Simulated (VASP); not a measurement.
A run of VASP 6.6.1 is set up as follows.

The input POSCAR:

```
NaCl
1.0
    0.0000000000      2.5257547614      2.5257547614
    2.5257547614      0.0000000000      2.5257547614
    2.5257547614      2.5257547614      0.0000000000
Na Cl
1 1
Direct
    0.0000000000      0.0000000000      0.0000000000
    0.5000000000      0.5000000000      0.5000000000
```

File INCAR.step1:

```
SYSTEM = NaCl
PREC = Accurate
ENCUT = 550
ISMEAR = 0
SIGMA = 0.02
LREAL = .FALSE.
LASPH = .TRUE.
NELM = 120
NBANDS = 14
GGA = PE
ALGO = Normal
EDIFF = 1E-5
LWAVE = .TRUE.
LCHARG = .FALSE.
GGA_COMPAT = .FALSE.
```

Contents of INCAR.step2:

```
SYSTEM = NaCl
PREC = Accurate
ENCUT = 550
EDIFF = 1E-6
ISMEAR = 0
SIGMA = 0.02
LREAL = .FALSE.
LASPH = .TRUE.
NELM = 120
ALGO = Normal
ISIF = 2
LWAVE = .FALSE.
LCHARG = .TRUE.
METAGGA = R2SCAN
LMIXTAU = .TRUE.
LELF = .TRUE.
LVHAR = .TRUE.
NBANDS = 14
ISTART = 1
GGA_COMPAT = .FALSE.
```

The input KPOINTS:

```
Automatic mesh
0
G
  12 12 12
  0 0 0
```

Potentials or basis: VASP PAW PBE potentials, release 64 (Na_pv, Cl).

Command:

```sh
$ cat potpaw_PBE.64/Na_pv/POTCAR potpaw_PBE.64/Cl/POTCAR > POTCAR
$ cp INCAR.step1 INCAR
$ mpirun -np 1 vasp_std > vasp.out
$ cp INCAR.step2 INCAR
$ mpirun -np 1 vasp_std > vasp.out
```

Task: Estimate the band gap on the k mesh.

Result: 7.69 eV.

Task: Predict the pressure.

Result: 17.7 GPa.

Caveat: the cell stands under pressure; the PAW data sets were made with another functional, which shifts forces and pressure a little. A k mesh can miss the band edges.

The r2SCAN single point behind this (2 atoms in its input) took 2.2 min (wall time) on one MPI rank of Intel Xeon 8481C. The host was shared, so the time is rough.
